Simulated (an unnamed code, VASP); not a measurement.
HfTe2W2 in VASP and in the unnamed code

INCAR

```
SYSTEM = HfTe2W2
PREC = Accurate
ENCUT = 520
EDIFF = 1E-7
ISMEAR = 0
SIGMA = 0.1
LREAL = .FALSE.
LASPH = .TRUE.
NELM = 80
ALGO = Fast
ISIF = 2
LWAVE = .FALSE.
LCHARG = .FALSE.
GGA = PE
NBANDS = 33
```

Contents of KPOINTS:

```
Automatic mesh
0
G
  6 6 6
  0 0 0
```

POSCAR

```
HfTe2W2
1.0
   -2.3275986000      2.3275986000      5.4148066800
    2.3275986000     -2.3275986000      5.4148066800
    2.3275986000      2.3275986000     -5.4148066800
Hf Te W
1 2 2
Direct
    0.0000000000      0.0000000000      0.0000000000
    0.7500000000      0.2500000000      0.5000000000
    0.2500000000      0.7500000000      0.5000000000
    0.6152910600      0.6152910600      0.0000000000
    0.3847089400      0.3847089400      0.0000000000
```

Input for the unnamed code:

```yaml
crystal:
  lattice:
    - [-2.3275986, 2.3275986, 5.41480668]
    - [2.3275986, -2.3275986, 5.41480668]
    - [2.3275986, 2.3275986, -5.41480668]
  atoms:
    - { symbol: Hf, position: [0.0, 0.0, 0.0] }
    - { symbol: Te, position: [0.75, 0.25, 0.5] }
    - { symbol: Te, position: [0.25, 0.75, 0.5] }
    - { symbol: W, position: [0.61529106, 0.61529106, 0.0] }
    - { symbol: W, position: [0.38470894, 0.38470894, 0.0] }
basis:
  ecutwfc: 420
kpoints:
  mp_grid: { grid: [6, 6, 6] }
hamiltonian:
  xc: pbe
scf:
  occupations: { method: gaussian, width: 0.1 }
  lower_state_search: "off"
output:
  forces: true
  stress: true
  eigenvalues: true
```

Change from the starting cell: species swapped into the EuSi2Au2 type (I4/mmm, No. 139).

Alike in both runs: task single point; functional PBE; k mesh 6 × 6 × 6; occupations gaussian, width 0.1 eV; no spin polarisation.

|  | VASP | unnamed code |
| --- | --- | --- |
| version | VASP 6.6.1 | unnamed code |
| potentials or method | VASP PAW PBE potentials, release 64 (Hf_pv, Te, W_sv) | scalar-relativistic, plane waves, PAW |
| plane-wave cutoff (eV) | 520 | 420 |
| valence electrons in the cell | 50 | 86 |

```csv
,VASP,unnamed code,unnamed code less VASP
gap on the k mesh at the Fermi level (eV),none,none,-
pressure (GPa),-3.8,-3.7,+0.06
"traceless stress, the component that is largest in VASP (GPa)",-6.53,-6.62,-0.097
rms of the force components (eV/Å),0.378,0.394,+0.0158
```

Atom by atom the forces differ by 0.016 eV/Å (rms over components). A gap of «none» marks a metal or a gap that the smearing closes. The functional is the same, so the differences come from potentials, cutoffs and numerics. VASP's potentials hold 50 valence electrons a cell and the unnamed code's 86, so a difference there can come from the potentials and not from the codes.

Neither program's run includes spin-orbit coupling.

How long it took:

- unnamed code: 9.6 s of wall time on 1 thread of an Intel Xeon Platinum 8259CL (Skylake/Cascade Lake), started by `dft run input.yaml --threads 1 --pin off --max-ram 2560MiB --backend cpu --events-out ev --progress --plain --runs-dir out`.

Each time is that of a single run on a host shared with other jobs, which can slow it. A run may also have computed things that aren't shown. The unnamed code was a development build. These times show the scale of the cost.
